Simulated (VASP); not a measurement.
# Li (Im-3m) in VASP: a series of runs

The runs below take Li through electric field gradients, with PBE.

All numbers are computed with VASP 6.6.1; they aren't measurements. Logs are shortened: lines on timing, memory, paths and dates and some standing lists are left out, and cuts for length are marked.

## 1. The cell of the first run

The structure is cubic, space group Im-3m (No. 229). Conventional cell: a = 3.389 Å, b = 3.389 Å, c = 3.389 Å, α = 90.00°, β = 90.00°, γ = 90.00°. Li (site symmetry m-3m) has 14 Li at 2.94 to 3.39 Å within 3.9 Å.

## 2. Electric field gradients, PBE (19.46 Å³/atom)

The input, INCAR:

```
PREC = Accurate
ENCUT = 520
EDIFF = 1E-8
ISMEAR = -1
SIGMA = 0.03
LREAL = False
LASPH = True
NELM = 80
ALGO = Normal
ISIF = 2
LWAVE = False
LCHARG = False
GGA = PE
LEFG = True
NBANDS = 8
```

The input, KPOINTS:

```
regular mesh
0
Gamma
  14 14 14
```

The input, POSCAR:

```
Li
1.0
   -1.6945398788      1.6945398788      1.6945398788
    1.6945398788     -1.6945398788      1.6945398788
    1.6945398788      1.6945398788     -1.6945398788
Li
1
Direct
    0.0000000000      0.0000000000      0.0000000000
```

Potentials or basis: VASP PAW PBE potentials, release 64 (Li_sv).

Command:

```console
$ cat potpaw_PBE.64/Li_sv/POTCAR > POTCAR
$ mpirun -np 1 vasp_std > vasp.out
```

OUTCAR:

```text
PREC = Accurate
   ENCUT = 520
   EDIFF = 1E-8
   ISMEAR = -1
   LREAL = False
   LASPH = True
   NELM = 80
   ISIF = 2
   GGA = PE

 ion  position               nearest neighbor table
   1  0.000  0.000  0.000-

  LATTYP: Found a body centered cubic cell.
 ALAT       =     3.3890797576

  Lattice vectors:

 A1 = (  -1.6945398788,   1.6945398788,   1.6945398788)
 A2 = (   1.6945398788,  -1.6945398788,   1.6945398788)
 A3 = (   1.6945398788,   1.6945398788,  -1.6945398788)

Analysis of symmetry for initial positions (statically):
=====================================================================
 Subroutine PRICEL returns:
 Original cell was already a primitive cell.

 Routine SETGRP: Setting up the symmetry group for a
 body centered cubic supercell.

 Subroutine GETGRP returns: Found 48 space group operations
 (whereof 48 operations were pure point group operations)
 out of a pool of 48 trial point group operations.

The static configuration has the point symmetry O_h .

Analysis of symmetry for dynamics (positions and initial velocities):
=====================================================================
 Subroutine PRICEL returns:
 Original cell was already a primitive cell.

 Routine SETGRP: Setting up the symmetry group for a
 body centered cubic supercell.

 Subroutine GETGRP returns: Found 48 space group operations
 (whereof 48 operations were pure point group operations)
 out of a pool of 48 trial point group operations.

The dynamic configuration has the point symmetry O_h .

 Subroutine INISYM returns: Found 48 space group operations
 (whereof 48 operations are pure point group operations),
 and found     1 'primitive' translations

----------------------------------------------------------------------------------------

                                     Primitive cell

  volume of cell :      19.4633

  direct lattice vectors                    reciprocal lattice vectors
    -1.694539879  1.694539879  1.694539879     0.000000000  0.295065349  0.295065349
     1.694539879 -1.694539879  1.694539879     0.295065349  0.000000000  0.295065349
     1.694539879  1.694539879 -1.694539879     0.295065349  0.295065349  0.000000000

  length of vectors
     2.935029166  2.935029166  2.935029166     0.417285418  0.417285418  0.417285418

  position of ions in fractional coordinates (direct lattice)
     0.000000000  0.000000000  0.000000000

  ion indices of the primitive-cell ions
   primitive index   ion index
                 1           1

----------------------------------------------------------------------------------------

 KPOINTS: regular mesh

Automatic generation of k-mesh.
 Grid dimensions read from file:
 generate k-points for:   14   14   14

 Generating k-lattice:

  Cartesian coordinates                     Fractional coordinates (reciprocal lattice)
     0.000000000  0.021076096  0.021076096     0.071428571  0.000000000  0.000000000
     0.021076096  0.000000000  0.021076096     0.000000000  0.071428571  0.000000000
     0.021076096  0.021076096  0.000000000     0.000000000  0.000000000  0.071428571

  Length of vectors
     0.029806101  0.029806101  0.029806101

  Shift w.r.t. Gamma in fractional coordinates (k-lattice)
     0.000000000  0.000000000  0.000000000

 Subroutine IBZKPT returns following result:
 ===========================================

 Found    104 irreducible k-points:

 Following reciprocal coordinates:
            Coordinates               Weight
  0.000000  0.000000  0.000000      1.000000
  0.071429  0.000000  0.000000     12.000000
  0.142857  0.000000  0.000000     12.000000
  0.214286  0.000000  0.000000     12.000000
  0.285714  0.000000  0.000000     12.000000
  0.357143  0.000000  0.000000     12.000000
[... 16 lines left out ...]
  0.285714  0.285714  0.000000     24.000000
  0.357143  0.285714  0.000000     24.000000
 [... further k-points ...]
   k-points           NKPTS =    104   k-points in BZ     NKDIM =    104   number of bands    NBANDS=      8
   number of dos      NEDOS =    301   number of ions     NIONS =      1
   total plane-waves  NPLWV =  13824
   dimension x,y,z NGX =    24 NGY =   24 NGZ =   24
   dimension x,y,z NGXF=    48 NGYF=   48 NGZF=   48
   ions per type =               1
   NGX,Y,Z   is equivalent  to a cutoff of  13.59, 13.59, 13.59 a.u.
   NGXF,Y,Z  is equivalent  to a cutoff of  27.19, 27.19, 27.19 a.u.
 SYSTEM =  unknown system
   PREC   = accura    normal or accurate (medium, high low for compatibility)
   ISTART =      0    job   : 0-new  1-cont  2-samecut
   ICHARG =      2    charge: 1-file 2-atom 10-const
   ISPIN  =      1    spin polarized calculation?
   LNONCOLLINEAR =      F non collinear calculations
   LSORBIT =      F    spin-orbit coupling
   LASPH  =      T    aspherical Exc in radial PAW
   ENCUT  =  520.0 eV  38.22 Ry    6.18 a.u.   5.46  5.46  5.46*2*pi/ulx,y,z
   NELM   =     80;   NELMIN=  2; NELMDL= -5     # of ELM steps
   EDIFF  = 0.1E-07   stopping-criterion for ELM
   LREAL  =      F    real-space projection
   EDIFFG = 0.1E-06   stopping-criterion for IOM
   NSW    =      0    number of steps for IOM
   IBRION =     -1    ionic relax: 0-MD 1-quasi-New 2-CG
   NFREE  =      0    steps in history (QN), initial steepest desc. (CG)
   ISIF   =      2    stress and relaxation
   ISYM   =      2    0-nonsym 1-usesym 2-fastsym
   POTIM  = 0.5000    time-step for ionic-motion
   TEBEG  =    0.0;   TEEND  =   0.0 temperature during run
   PSTRESS=    0.0 pullay stress
   NELECT =       3.0000    total number of electrons
   NUPDOWN=      -1.0000    fix difference up-down
   EMIN   =  10.00;   EMAX   =-10.00  energy-range for DOS
   EFERMI =   0.00;   METHOD = LEGACY
   ISMEAR =    -1;   SIGMA  =   0.03  broadening in eV -4-tet -1-fermi 0-gaus
   EFERMI_NEDOS =   21; number of points for ismear=-14 and -15
   IALGO  =     38    algorithm
   IMIX   =      4    mixing-type and parameters
     AMIX     =   0.40;   BMIX     =  1.00
     AMIX_MAG =   1.60;   BMIX_MAG =  1.00
  volume/ion in A,a.u.               =      19.46       131.34
  Fermi-wavevector in a.u.,A,eV,Ry     =   0.877762  1.658730 10.482829  0.770466
  Thomas-Fermi vector in A             =   1.997755
   LORBIT       =      0    0 simple, 1 ext, 2 COOP (PROOUT), +10 PAW based schemes
   GGA     = PE    functional components
[... 5 lines left out ...]
 non-spin polarized calculation
  energy-cutoff  :      520.00
  volume of cell :       19.46
 maximum number of plane-waves:       539
 NGX is ok and might be reduce to    24
   NGX = 11   NGY = 11   NGZ = 11

 number of electron       3.0000007 magnetization

 Free energy of the ion-electron system (eV)
  ---------------------------------------------------
  ext. energy  EPLUGINS =         0.00000000
  ---------------------------------------------------
  free energy    TOTEN  =        -1.90199896 eV

  energy without entropy =       -1.89975609  energy(sigma->0) =       -1.90087753

 E-fermi :   0.7329     XC(G=0):  -7.1438

 val. band max:        0.7255290899   @ k =   0.2857   0.2143   0.0000
 cond. band min:       0.7585538365   @ k =  -0.3571   0.4286   0.1429
 fundamental gap:      0.0330247466
 Fermi energy:         0.7329159179

 k-point     1 :       0.0000    0.0000    0.0000
  band No.  band energies     occupation
      1     -45.7192      2.00000
      2      -2.8721      2.00000
      3      15.7763      0.00000
      4      15.7763      0.00000
      5      15.7764      0.00000
      6      20.6321      0.00000
      7      20.6321      0.00000
      8      20.6321      0.00000

 k-point     2 :       0.0714    0.0000    0.0000
  band No.  band energies     occupation
      1     -45.7181      2.00000
      2      -2.7744      2.00000
      3      15.0949      0.00000
      4      15.2807      0.00000
      5      15.5998      0.00000
      6      19.2286      0.00000
      7      19.4422      0.00000
      8      20.7740      0.00000

 k-point     3 :       0.1429    0.0000    0.0000
  band No.  band energies     occupation
      1     -45.7149      2.00000
      2      -2.4803      2.00000
      3      13.1910      0.00000
      4      14.2962      0.00000
      5      15.1123      0.00000
      6      18.0274      0.00000
      7      18.2343      0.00000
      8      20.4311      0.00000
[... 210 lines left out ...]
 k-point    23 :       0.2857    0.2857    0.0000
  band No.  band energies     occupation
      1     -45.6944      2.00000
      2       1.7516      0.00000
      3       4.5137      0.00000
      4       7.5131      0.00000
      5      11.7406      0.00000
      6      19.3175      0.00000
      7      20.2078      0.00000
      8      22.3598      0.00000

 k-point    24 :       0.3571    0.2857    0.0000
  band No.  band energies     occupation
      1     -45.6937      2.00000
      2       2.5523      0.00000
      3       3.6495      0.00000
      4       7.2374      0.00000
      5      11.6723      0.00000
      6      19.7013      0.00000
      7      20.9569      0.00000
      8      21.0849      0.00000

 [... further k-points ...]
[... 5 lines left out ...]
  --------------------------------------------------------------------------------------
  -------------------------------------------------------------------------------------
  Total        0.0649119      0.0649119      0.0649119     -0.0000000     -0.0000000      0.0000000
  in kB        5.3434237      5.3434237      5.3434237     -0.0000000     -0.0000000      0.0000000
  external PRESSURE =       5.3434237 kB  Pullay stress =       0.0000000 kB

 VOLUME and BASIS-vectors are now :
 -----------------------------------------------------------------------------
  energy-cutoff  :      520.00
  volume of cell :       19.46
      direct lattice vectors                 reciprocal lattice vectors
    -1.694539879  1.694539879  1.694539879     0.000000000  0.295065349  0.295065349
     1.694539879 -1.694539879  1.694539879     0.295065349  0.000000000  0.295065349
     1.694539879  1.694539879 -1.694539879     0.295065349  0.295065349  0.000000000

 POSITION                                       TOTAL-FORCE (eV/Angst)
 -----------------------------------------------------------------------------------
      0.00000      0.00000      0.00000        -0.000000     -0.000000     -0.000000
 -----------------------------------------------------------------------------------
    total drift:                               -0.000000      0.000000     -0.000000

  FREE ENERGIE OF THE ION-ELECTRON SYSTEM (eV)
  ---------------------------------------------------
  free  energy   TOTEN  =        -1.9019989603 eV

  energy  without entropy=       -1.8997560923  energy(sigma->0) =       -1.90087753

 Electric field gradients (V/A^2)
---------------------------------------------------------------------
 ion       V_xx      V_yy      V_zz      V_xy      V_xz      V_yz
---------------------------------------------------------------------
   1      -0.000    -0.000    -0.000     0.006     0.006     0.006
---------------------------------------------------------------------

 Electric field gradients after diagonalization (V/A^2)
 (convention: |V_zz| > |V_xx| > |V_yy|)
----------------------------------------------------------------------
 ion       V_xx      V_yy      V_zz     asymmetry (V_yy - V_xx)/ V_zz
----------------------------------------------------------------------
   1      -0.006    -0.006     0.011       0.000
----------------------------------------------------------------------

           NMR quadrupolar parameters

 Cq : quadrupolar parameter    Cq=e*Q*V_zz/h
 eta: asymmetry parameters     (V_yy - V_xx)/ V_zz
 Q  : nuclear electric quadrupole moment in mb (millibarn)
----------------------------------------------------------------------
 ion       Cq(MHz)       eta       Q (mb)
----------------------------------------------------------------------
   1       0.000       0.000       1.000
----------------------------------------------------------------------
```

Run time: 28 s. Hardware: 1 thread of Intel Xeon 8259CL, shared host; peak memory 0.13 GiB.

What came out:

| Property | Result |
| --- | --- |
| Free energy | -1.9020 eV |
| Band gap on the k mesh | zero (an odd number of electrons rules out a gap without spin polarisation) |
| Largest electric field gradient by atom | under 0.05 V/Å² on every atom |

Levels at points of the mesh, in eV from the Fermi level:
```csv
k point,band 1,band 2,band 3,band 4
"(0.00, 0.00, 0.00)",-46.45,-3.61,15.04,15.04
"(0.50, 0.00, 0.00)",-46.43,0.24,3.40,10.67
"(0.50, 0.50, 0.50)",-46.41,5.68,5.68,5.68
```

Caveat: the cutoff is under 1.25 times the usual one of these potentials, so pressure, stress and relaxed cells hold a basis-set (Pulay) error.

## 3. Electric field gradients, PBE

This run uses another cell than the first one, of 20.27 Å³/atom.

The input, INCAR:

```
SYSTEM = Li
PREC = Accurate ; ENCUT = 520
EDIFF = 1E-8 ; ISMEAR = -1
SIGMA = 0.03 ; LREAL = .False.
LASPH = .True. ; NELM = 80
ALGO = Normal ; ISIF = 2
LWAVE = .False. ; LCHARG = .False.
GGA = PE ; LEFG = .True.
NBANDS = 8
```

The input, KPOINTS:

```
Automatic mesh
0
Gamma
  14 14 14
  0 0 0
```

The input, POSCAR:

```
Li
1.0
   -1.7177556387      1.7177556387      1.7177556387
    1.7177556387     -1.7177556387      1.7177556387
    1.7177556387      1.7177556387     -1.7177556387
Li
1
Direct
    0.0000000000      0.0000000000      0.0000000000
```

Potentials or basis: VASP PAW PBE potentials, release 64 (Li_sv).

Command:

```console
$ cat potpaw_PBE.64/Li_sv/POTCAR > POTCAR
$ mpirun -np 1 vasp_std > vasp.out
```

OUTCAR:

```text
SYSTEM = Li
   PREC = Accurate
   ENCUT = 520
   EDIFF = 1E-8
   ISMEAR = -1
   LREAL = .False.
   LASPH = .True.
   NELM = 80
   ISIF = 2
   GGA = PE

 ion  position               nearest neighbor table
   1  0.000  0.000  0.000-

  LATTYP: Found a body centered cubic cell.
 ALAT       =     3.4355112774

  Lattice vectors:

 A1 = (  -1.7177556387,   1.7177556387,   1.7177556387)
 A2 = (   1.7177556387,  -1.7177556387,   1.7177556387)
 A3 = (   1.7177556387,   1.7177556387,  -1.7177556387)

Analysis of symmetry for initial positions (statically):
=====================================================================
 Subroutine PRICEL returns:
 Original cell was already a primitive cell.

 Routine SETGRP: Setting up the symmetry group for a
 body centered cubic supercell.

 Subroutine GETGRP returns: Found 48 space group operations
 (whereof 48 operations were pure point group operations)
[... 444 lines left out ...]

 VOLUME and BASIS-vectors are now :
 -----------------------------------------------------------------------------
  energy-cutoff  :      520.00
  volume of cell :       20.27
      direct lattice vectors                 reciprocal lattice vectors
    -1.717755639  1.717755639  1.717755639     0.000000000  0.291077490  0.291077490
     1.717755639 -1.717755639  1.717755639     0.291077490  0.000000000  0.291077490
     1.717755639  1.717755639 -1.717755639     0.291077490  0.291077490  0.000000000

 POSITION                                       TOTAL-FORCE (eV/Angst)
 -----------------------------------------------------------------------------------
      0.00000      0.00000      0.00000        -0.000000      0.000000      0.000000
 -----------------------------------------------------------------------------------
    total drift:                               -0.000000      0.000000     -0.000000

  FREE ENERGIE OF THE ION-ELECTRON SYSTEM (eV)
  ---------------------------------------------------
  free  energy   TOTEN  =        -1.9037782861 eV

  energy  without entropy=       -1.9015254088  energy(sigma->0) =       -1.90265185

 Electric field gradients (V/A^2)
---------------------------------------------------------------------
 ion       V_xx      V_yy      V_zz      V_xy      V_xz      V_yz
---------------------------------------------------------------------
   1       0.000    -0.000    -0.000     0.006     0.006     0.006
---------------------------------------------------------------------

 Electric field gradients after diagonalization (V/A^2)
 (convention: |V_zz| > |V_xx| > |V_yy|)
----------------------------------------------------------------------
 ion       V_xx      V_yy      V_zz     asymmetry (V_yy - V_xx)/ V_zz
----------------------------------------------------------------------
   1      -0.006    -0.006     0.012       0.000
----------------------------------------------------------------------

           NMR quadrupolar parameters

 Cq : quadrupolar parameter    Cq=e*Q*V_zz/h
 eta: asymmetry parameters     (V_yy - V_xx)/ V_zz
 Q  : nuclear electric quadrupole moment in mb (millibarn)
----------------------------------------------------------------------
 ion       Cq(MHz)       eta       Q (mb)
----------------------------------------------------------------------
   1       0.000       0.000       1.000
----------------------------------------------------------------------
```

Run time: 22 s. Hardware: 1 thread of Intel Xeon 8259CL, shared host; peak memory 0.13 GiB.

Results:

```yaml
Free_energy: -1.9038 eV
Band_gap_on_the_k_mesh: zero (an odd number of electrons rules out a gap without spin polarisation)
Largest_electric_field_gradient_by_atom: under 0.05 V/Å² on every atom
```

Levels at points of the mesh, in eV from the Fermi level:
| k point | band 1 | band 2 | band 3 | band 4 | band 5 | band 6 |
| --- | --- | --- | --- | --- | --- | --- |
| (0.00, 0.00, 0.00) | -46.52 | -3.55 | 14.61 | 14.61 | 14.61 | 19.38 |
| (0.50, 0.00, 0.00) | -46.50 | 0.26 | 3.27 | 10.37 | 11.84 | 13.64 |
| (0.50, 0.50, 0.50) | -46.49 | 5.53 | 5.53 | 5.53 | 7.78 | 7.78 |

Caveat: the cutoff is under 1.25 times the usual one of these potentials, so pressure, stress and relaxed cells hold a basis-set (Pulay) error.

(Part 1 of 2 ends here.)

The gap in the log of VASP goes by the Fermi energy; the results here count the filled bands.